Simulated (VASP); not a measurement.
Set up this calculation in VASP 6.6.1, as the native input.

```
Task                   : single point
Functional             : PBE
Potentials or basis    : VASP PAW PBE potentials, release 64 (Na_pv, P)
Cutoff                 : 500 eV
k mesh                 : 4 × 4 × 4
Occupations            : gaussian, width 0.1 eV
Spin                   : no spin polarisation
Dipole correction      : no
Further INCAR settings : ALGO = Normal; EDIFF = 1e-06; NBANDS = 19
```

The structure of NaP3 lies in POSCAR:

```
NaP3
1.0
    0.0000000000      3.2164764355      3.2164764355
    3.2164764355      0.0000000000      3.2164764355
    3.2164764355      3.2164764355      0.0000000000
Na P
1 3
Direct
    0.0000000000      0.0000000000      0.0000000000
    0.5000000000      0.5000000000      0.5000000000
    0.2500000000      0.2500000000      0.2500000000
    0.7500000000      0.7500000000      0.7500000000
```

One way to write it, as run:

INCAR

```
ALGO = Normal
EDIFF = 1E-6
ENCUT = 500
GGA = PE
GGA_COMPAT = False
ISIF = 2
ISMEAR = 0
LASPH = True
LCHARG = False
LREAL = False
LWAVE = False
NBANDS = 19
NELM = 120
PREC = Accurate
SIGMA = 0.1
```

KPOINTS

```
k-points
0
Gamma
  4 4 4
```

Potentials or basis: VASP PAW PBE potentials, release 64 (Na_pv, P).

Command:

```console
$ cat potpaw_PBE.64/Na_pv/POTCAR potpaw_PBE.64/P/POTCAR > POTCAR
$ mpirun -np 1 vasp_std > vasp.out
```

Results of the run:

```
Pressure               : -0.3 GPa
Band gap on the k mesh : zero (bands 11 and 12 overlap by 3.83 eV)
```

Caveat: the k points lie up to 0.42 Å⁻¹ apart, too coarse for converged energies and pressures of a metal.

Run time: 10 s on 1 thread of Intel Xeon 8481C (shared host), peak memory 0.19 GiB.
